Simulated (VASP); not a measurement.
Input of a VASP 6.6.1 run:

The input POSCAR:

```
ZnSnN2
1.0
    6.4131212297      0.0000000000      0.0000000000
    0.0000000000      6.4131212297      0.0000000000
    0.0000000000      0.0000000000      8.6284541642
Zn N Sn
8 16 8
Direct
   -0.0206509428     -0.0392236465      0.0078016292
   -0.0034055180      0.0072900540      0.5051500439
   -0.0067991854      0.5069316303      0.0025302331
    0.0093718796      0.4954517288      0.4907412057
    0.5078140399      0.0065947607     -0.0045298960
    0.5098952418     -0.0029194832      0.4907784082
    0.5084011175      0.4952189248     -0.0027234311
    0.5201054027      0.5152919899      0.5124464841
    0.0032222999      0.0028424537      0.2598642767
    0.2538465970      0.2451093537     -0.0092635365
    0.0041109468     -0.0104170805      0.7522203719
    0.2287352675      0.2228719759      0.4962536647
    0.0052710683      0.4820014918      0.2548426356
    0.2312150273      0.7437961687     -0.0051094900
   -0.0153483766      0.5052692572      0.7485936504
    0.2768460062      0.7067399536      0.5048995935
    0.4962861119     -0.0141442828      0.2529317487
    0.7711572607      0.2223411891      0.0037467893
    0.5231602335      0.0042718669      0.7519978523
    0.7377749197      0.2607058155      0.4935209620
    0.5080675826      0.4832819916      0.2484639727
    0.7360907163      0.7364247191      0.0001889099
    0.5147794470      0.5071176551      0.7525397802
    0.7546690335      0.7649283125      0.4970024663
    0.2511312265      0.2545630967      0.2435742208
    0.2494440605      0.2482023874      0.7443852488
    0.2536845854      0.7738196149      0.2587703379
    0.2380691001      0.7402445440      0.7445403172
    0.7430623606      0.2463438540      0.2533315885
    0.7600338159      0.2509230595      0.7474290154
    0.7475490995      0.7489039780      0.2526603211
    0.7404237079      0.7583020538      0.7514541860
```

Contents of INCAR.step1:

```
PREC = Accurate
ENCUT = 520
ISMEAR = -1
SIGMA = 0.069
LREAL = Auto
LASPH = True
NELM = 80
NBANDS = 166
GGA = PE
ALGO = Normal
EDIFF = 1E-4
LWAVE = True
LCHARG = False
LUSENCCL = False
```

File INCAR.step2:

```
PREC = Accurate
ENCUT = 520
EDIFF = 1E-6
ISMEAR = -1
SIGMA = 0.069
LREAL = Auto
LASPH = True
NELM = 80
ALGO = Normal
ISIF = 2
LWAVE = False
LCHARG = False
METAGGA = R2SCAN
LMIXTAU = True
NBANDS = 166
ISTART = 1
LUSENCCL = False
```

File KPOINTS:

```
regular mesh
0
Gamma
  2 2 2
```

Potentials or basis: VASP PAW PBE potentials, release 64 (Zn, N, Sn_d).

Run with:

```bash
$ cat potpaw_PBE.64/Zn/POTCAR potpaw_PBE.64/N/POTCAR potpaw_PBE.64/Sn_d/POTCAR > POTCAR
$ cp INCAR.step1 INCAR
$ mpirun -np 1 vasp_std > vasp.out
$ cp INCAR.step2 INCAR
$ mpirun -np 1 vasp_std > vasp.out
```

Estimate the pressure.

3.8 GPa.

What does it give for the band gap on the k mesh?

0.05 eV (least direct gap 0.05 eV).

Estimate the largest force.

2.690 eV/Å.

Stress tensor (GPa, compression positive):
```
 4.91  0.30  0.15
 0.30  4.50 -0.07
 0.15 -0.07  2.00
```

Caveat: the k points lie up to 0.49 Å⁻¹ apart; the smearing spreads over this small gap; the atoms stand as in a frame of molecular dynamics; semilocal functionals underestimate gaps, and a narrow one can read as zero; the PAW data sets were made with another functional, which shifts forces and pressure a little; spin-orbit coupling is left out, which moves the levels of the heavy elements.

Timing: the r2SCAN single point behind this (32 atoms in its input) took 3.5 min (wall time) on one NVIDIA H100 GPU, with one MPI rank of AMD EPYC 7R13 (Zen 3). The host and GPU were shared with other jobs.
